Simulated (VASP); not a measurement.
# BeTe in VASP: further runs

The runs below take BeTe through single point, with PBEsol.

Everything below comes from runs of VASP 6.6.1. Logs are shortened: lines on timing, memory, paths and dates and some standing lists are left out, and cuts for length are marked.

**1. The cell of the first run**

It takes space group I-4m2 (No. 119, tetragonal). The conventional cell has a = 3.964 Å, b = 3.964 Å, c = 5.578 Å, α = 90.00°, β = 90.00°, γ = 90.00°. Within 3.2 Å of Be (site symmetry -4m2) lie 4 Te at 2.42 Å. Te (site symmetry -4m2) has 4 Be at 2.42 Å within 3.2 Å.

**2. Single point, PBEsol (z stretched by -0.5 %, x and y held)**

File INCAR:

```
PREC = Accurate ; ENCUT = 600
EDIFF = 1E-6 ; ISMEAR = 0
SIGMA = 0.01 ; LREAL = F
LASPH = T ; NELM = 120
ALGO = Normal ; ISIF = 2
LWAVE = F ; LCHARG = F
GGA = PS ; NBANDS = 11
GGA_COMPAT = F
```

File KPOINTS:

```
Automatic mesh
0
Gamma
  8 8 8
```

File POSCAR:

```
BeTe
1.0
    0.0000000000      2.8027859738      2.7887720440
    2.8027859738      0.0000000000      2.7887720440
    2.8027859738      2.8027859738      0.0000000000
Be Te
1 1
Direct
    0.0000000000      0.0000000000      0.0000000000
    0.7500000000      0.7500000000      0.7500000000
```

Potentials or basis: VASP PAW PBE potentials, release 64 (Be, Te).

Launch:

```console
cat potpaw_PBE.64/Be/POTCAR potpaw_PBE.64/Te/POTCAR > POTCAR
mpirun -np 1 vasp_std > vasp.out
```

OUTCAR:

```text
PREC = Accurate
   ENCUT = 600
   EDIFF = 1E-6
   ISMEAR = 0
   LREAL = F
   LASPH = T
   NELM = 120
   ISIF = 2
   GGA = PS

 ion  position               nearest neighbor table
   1  0.000  0.000  0.000-   2 2.42   2 2.42   2 2.42   2 2.42
   2  0.750  0.750  0.750-   1 2.42   1 2.42   1 2.42   1 2.42

  LATTYP: Found a body centered tetragonal cell.
 ALAT       =     3.9637379366
 C/A-ratio  =     1.4071424946

  Lattice vectors:

 A1 = (   0.0000000000,  -2.8027859738,  -2.7887720440)
 A2 = (   0.0000000000,   2.8027859738,  -2.7887720440)
 A3 = (   2.8027859738,   0.0000000000,   2.7887720440)

Analysis of symmetry for initial positions (statically):
=====================================================================
 Subroutine PRICEL returns:
 Original cell was already a primitive cell.

 Routine SETGRP: Setting up the symmetry group for a
 body centered tetragonal supercell.

 Subroutine GETGRP returns: Found  8 space group operations
 (whereof  8 operations were pure point group operations)
 out of a pool of 16 trial point group operations.

The static configuration has the point symmetry D_2d.

Analysis of symmetry for dynamics (positions and initial velocities):
=====================================================================
 Subroutine PRICEL returns:
 Original cell was already a primitive cell.

 Routine SETGRP: Setting up the symmetry group for a
 body centered tetragonal supercell.

 Subroutine GETGRP returns: Found  8 space group operations
 (whereof  8 operations were pure point group operations)
 out of a pool of 16 trial point group operations.

The dynamic configuration has the point symmetry D_2d.

 Subroutine INISYM returns: Found  8 space group operations
 (whereof  8 operations are pure point group operations),
 and found     1 'primitive' translations

----------------------------------------------------------------------------------------

                                     Primitive cell

  volume of cell :      43.8150

  direct lattice vectors                    reciprocal lattice vectors
     0.000000000  2.802785974  2.788772044    -0.178393928  0.178393928  0.179290380
     2.802785974  0.000000000  2.788772044     0.178393928 -0.178393928  0.179290380
     2.802785974  2.802785974  0.000000000     0.178393928  0.178393928 -0.179290380

  length of vectors
     3.953841009  3.953841009  3.963737937     0.309505780  0.309505780  0.309505780

  position of ions in fractional coordinates (direct lattice)
     0.000000000  0.000000000  0.000000000
     0.750000000  0.750000000  0.750000000

  ion indices of the primitive-cell ions
   primitive index   ion index
                 1           1
                 2           2

----------------------------------------------------------------------------------------

 KPOINTS: Automatic mesh

Automatic generation of k-mesh.
 Grid dimensions read from file:
 generate k-points for:    8    8    8

 Generating k-lattice:

  Cartesian coordinates                     Fractional coordinates (reciprocal lattice)
    -0.022299241  0.022299241  0.022411298     0.125000000  0.000000000  0.000000000
     0.022299241 -0.022299241  0.022411298     0.000000000  0.125000000  0.000000000
     0.022299241  0.022299241 -0.022411298     0.000000000  0.000000000  0.125000000

  Length of vectors
     0.038688222  0.038688222  0.038688222

  Shift w.r.t. Gamma in fractional coordinates (k-lattice)
     0.000000000  0.000000000  0.000000000

 Subroutine IBZKPT returns following result:
 ===========================================

 Found     59 irreducible k-points:

 Following reciprocal coordinates:
            Coordinates               Weight
  0.000000  0.000000  0.000000      1.000000
  0.125000  0.000000  0.000000      8.000000
  0.250000  0.000000  0.000000      8.000000
  0.375000  0.000000  0.000000      8.000000
  0.500000  0.000000  0.000000      4.000000
  0.125000  0.125000  0.000000      2.000000
[... 16 lines left out ...]
  0.250000  0.000000  0.125000     16.000000
  0.375000  0.000000  0.125000     16.000000
 [... further k-points ...]
   k-points           NKPTS =     59   k-points in BZ     NKDIM =     59   number of bands    NBANDS=     11
   number of dos      NEDOS =    301   number of ions     NIONS =      2
   total plane-waves  NPLWV =  32768
   dimension x,y,z NGX =    32 NGY =   32 NGZ =   32
   dimension x,y,z NGXF=    64 NGYF=   64 NGZF=   64
   ions per type =               1   1
   NGX,Y,Z   is equivalent  to a cutoff of  13.45, 13.45, 13.42 a.u.
   NGXF,Y,Z  is equivalent  to a cutoff of  26.91, 26.91, 26.84 a.u.
 SYSTEM =  unknown system
   PREC   = accura    normal or accurate (medium, high low for compatibility)
   ISTART =      0    job   : 0-new  1-cont  2-samecut
   ICHARG =      2    charge: 1-file 2-atom 10-const
   ISPIN  =      1    spin polarized calculation?
   LNONCOLLINEAR =      F non collinear calculations
   LSORBIT =      F    spin-orbit coupling
   LASPH  =      T    aspherical Exc in radial PAW
   ENCUT  =  600.0 eV  44.10 Ry    6.64 a.u.   7.90  7.90  7.92*2*pi/ulx,y,z
   NELM   =    120;   NELMIN=  2; NELMDL= -5     # of ELM steps
   EDIFF  = 0.1E-05   stopping-criterion for ELM
   LREAL  =      F    real-space projection
   EDIFFG = 0.1E-04   stopping-criterion for IOM
   NSW    =      0    number of steps for IOM
   IBRION =     -1    ionic relax: 0-MD 1-quasi-New 2-CG
   NFREE  =      0    steps in history (QN), initial steepest desc. (CG)
   ISIF   =      2    stress and relaxation
   ISYM   =      2    0-nonsym 1-usesym 2-fastsym
   POTIM  = 0.5000    time-step for ionic-motion
   TEBEG  =    0.0;   TEEND  =   0.0 temperature during run
   PSTRESS=    0.0 pullay stress
   NELECT =       8.0000    total number of electrons
   NUPDOWN=      -1.0000    fix difference up-down
   EMIN   =  10.00;   EMAX   =-10.00  energy-range for DOS
   EFERMI =   0.00;   METHOD = LEGACY
   ISMEAR =     0;   SIGMA  =   0.01  broadening in eV -4-tet -1-fermi 0-gaus
   EFERMI_NEDOS =   21; number of points for ismear=-14 and -15
   IALGO  =     38    algorithm
   IMIX   =      4    mixing-type and parameters
     AMIX     =   0.40;   BMIX     =  1.00
     AMIX_MAG =   1.60;   BMIX_MAG =  1.00
  volume/ion in A,a.u.               =      21.91       147.84
  Fermi-wavevector in a.u.,A,eV,Ry     =   0.928747  1.755076 11.735979  0.862570
  Thomas-Fermi vector in A             =   2.054956
   LORBIT       =      0    0 simple, 1 ext, 2 COOP (PROOUT), +10 PAW based schemes
   GGA     = PS    functional components
   LHFCALC =     F    Hartree Fock is set to
   AEXX    =    0.0000 exact exchange contribution
   IVDW    =     0    specifies the selected vdW correction
   LEPSILON=     F    determine dielectric tensor
   LRPA    =     F    only Hartree local field effects (RPA)
 non-spin polarized calculation
 Gauss-broadening in eV      SIGMA  =   0.01
  energy-cutoff  :      600.00
  volume of cell :       43.82
 maximum number of plane-waves:      1476
   NGX = 15   NGY = 15   NGZ = 15

 number of electron       8.0000000 magnetization

 Free energy of the ion-electron system (eV)
  ---------------------------------------------------
  ext. energy  EPLUGINS =         0.00000000
  ---------------------------------------------------
  free energy    TOTEN  =        -8.21521968 eV

  energy without entropy =       -8.21521968  energy(sigma->0) =       -8.21521968

 E-fermi :   5.2882     XC(G=0):  -9.2776

 val. band max:        5.2367086857   @ k =   0.0000   0.0000   0.0000
 cond. band min:       7.0016398520   @ k =   0.5000   0.5000   0.0000
 fundamental gap:      1.7649311663
 Fermi energy:         5.2882206606

 k-point     1 :       0.0000    0.0000    0.0000
  band No.  band energies     occupation
      1      -7.2417      2.00000
      2       5.2096      2.00000
      3       5.2096      2.00000
      4       5.2367      2.00000
      5       8.7951      0.00000
      6       8.8051      0.00000
      7       8.8051      0.00000
      8       9.0889      0.00000
      9      13.4383      0.00000
     10      15.4506      0.00000
     11      15.5505      0.00000

 k-point     2 :       0.1250    0.0000    0.0000
  band No.  band energies     occupation
      1      -7.0895      2.00000
      2       3.8645      2.00000
      3       4.9625      2.00000
      4       4.9857      2.00000
      5       8.7478      0.00000
      6       9.1531      0.00000
      7       9.1582      0.00000
      8      10.3902      0.00000
      9      13.8567      0.00000
     10      14.4666      0.00000
     11      14.5340      0.00000

 k-point     3 :       0.2500    0.0000    0.0000
  band No.  band energies     occupation
      1      -6.6683      2.00000
      2       1.8074      2.00000
      3       4.5054      2.00000
      4       4.5381      2.00000
      5       8.5319      0.00000
      6       9.6846      0.00000
      7       9.6946      0.00000
      8      12.2908      0.00000
      9      14.1525      0.00000
     10      14.2074      0.00000
     11      14.2428      0.00000

 k-point     4 :       0.3750    0.0000    0.0000
  band No.  band energies     occupation
      1      -6.1284      2.00000
      2       0.1784      2.00000
      3       4.1559      2.00000
      4       4.1962      2.00000
      5       8.3629      0.00000
      6       9.7916      0.00000
      7       9.8207      0.00000
      8      12.9475      0.00000
      9      14.9933      0.00000
     10      15.2940      0.00000
     11      15.3090      0.00000

 k-point     5 :       0.5000    0.0000    0.0000
  band No.  band energies     occupation
      1      -5.8439      2.00000
      2      -0.4801      2.00000
      3       4.0306      2.00000
      4       4.0739      2.00000
      5       8.3030      0.00000
      6       9.7496      0.00000
      7       9.7841      0.00000
      8      12.8771      0.00000
      9      16.1374      0.00000
     10      16.7363      0.00000
     11      16.7762      0.00000
[... 211 lines left out ...]
 k-point    21 :       0.5000    0.5000    0.0000
  band No.  band energies     occupation
      1      -5.3197      2.00000
      2       0.0051      2.00000
      3       2.4646      2.00000
      4       2.4646      2.00000
      5       7.0016      0.00000
      6       7.7771      0.00000
      7      15.0502      0.00000
      8      15.0502      0.00000
      9      16.8635      0.00000
     10      18.3520      0.00000
     11      18.6686      0.00000

 k-point    22 :       0.1250    0.0000    0.1250
  band No.  band energies     occupation
      1      -7.0392      2.00000
      2       4.0916      2.00000
      3       4.5277      2.00000
      4       4.5463      2.00000
      5       8.4000      0.00000
      6       9.7690      0.00000
      7       9.8081      0.00000
      8      10.1129      0.00000
      9      13.2176      0.00000
     10      14.3186      0.00000
     11      15.7691      0.00000

 k-point    23 :       0.2500    0.0000    0.1250
  band No.  band energies     occupation
      1      -6.7064      2.00000
      2       2.4245      2.00000
      3       4.0392      2.00000
      4       4.2038      2.00000
      5       8.5192      0.00000
      6       9.7980      0.00000
      7      10.5423      0.00000
      8      10.9941      0.00000
      9      13.6323      0.00000
     10      14.9606      0.00000
     11      15.4476      0.00000

 k-point    24 :       0.3750    0.0000    0.1250
  band No.  band energies     occupation
      1      -6.1933      2.00000
      2       0.7258      2.00000
      3       3.6877      2.00000
      4       3.7518      2.00000
      5       8.6959      0.00000
      6       9.8692      0.00000
      7      10.7112      0.00000
      8      11.6542      0.00000
      9      14.8691      0.00000
     10      15.4516      0.00000
     11      16.1187      0.00000

 [... further k-points ...]

------------------------ aborting loop because EDIFF is reached ----------------------------------------

  FORCE on cell =-STRESS in cart. coord.  units (eV):
  Direction    XX          YY          ZZ          XY          YZ          ZX
  --------------------------------------------------------------------------------------
  -------------------------------------------------------------------------------------
  Total        0.1211310      0.1211310      0.2023745      0.0000000      0.0000000      0.0000000
  in kB        4.4293798      4.4293798      7.4001995      0.0000000      0.0000000      0.0000000
  external PRESSURE =       5.4196531 kB  Pullay stress =       0.0000000 kB

 VOLUME and BASIS-vectors are now :
 -----------------------------------------------------------------------------
  energy-cutoff  :      600.00
  volume of cell :       43.82
      direct lattice vectors                 reciprocal lattice vectors
     0.000000000  2.802785974  2.788772044    -0.178393928  0.178393928  0.179290380
     2.802785974  0.000000000  2.788772044     0.178393928 -0.178393928  0.179290380
     2.802785974  2.802785974  0.000000000     0.178393928  0.178393928 -0.179290380

 POSITION                                       TOTAL-FORCE (eV/Angst)
 -----------------------------------------------------------------------------------
      0.00000      0.00000      0.00000         0.000000      0.000000      0.000000
      4.20418      4.20418      4.18316        -0.000000     -0.000000      0.000000
 -----------------------------------------------------------------------------------
    total drift:                               -0.000000     -0.000000     -0.000000

  FREE ENERGIE OF THE ION-ELECTRON SYSTEM (eV)
  ---------------------------------------------------
  free  energy   TOTEN  =        -8.2152196757 eV

  energy  without entropy=       -8.2152196757  energy(sigma->0) =       -8.21521968
```

Run time: 24 s. Hardware: 1 thread of Intel Xeon 8259CL, shared host; peak memory 0.2 GiB.

What came out:

| Item | Value |
| --- | --- |
| Free energy | -8.2152 eV |
| Pressure | 0.5 GPa |
| Band gap on the k mesh | 1.76 eV (least direct gap 3.56 eV) |

Stress tensor (GPa, compression positive):
```
0.44 0.00 0.00
0.00 0.44 0.00
0.00 0.00 0.74
```

Levels at points of the mesh, in eV from the valence-band top:
```
           k point  band 2  band 3  band 4  band 5  band 6  band 7
(0.00, 0.00, 0.00)   -0.03   -0.03    0.00    3.56    3.57    3.57
(0.50, 0.00, 0.00)   -5.72   -1.21   -1.16    3.07    4.51    4.55
(0.50, 0.50, 0.00)   -5.23   -2.77   -2.77    1.76    2.54    9.81
(0.50, 0.00, 0.50)   -5.26   -2.74   -2.73    1.80    2.58    9.80
```

Caveat: the cell differs from its parent crystal (z stretched by -0.5 %, x and y held); the PAW data sets were made with another functional, which shifts forces and pressure a little; spin-orbit coupling is left out, which moves the levels of the heavy elements. A k mesh can miss the band edges.

(Part 1 of 2 ends here.)
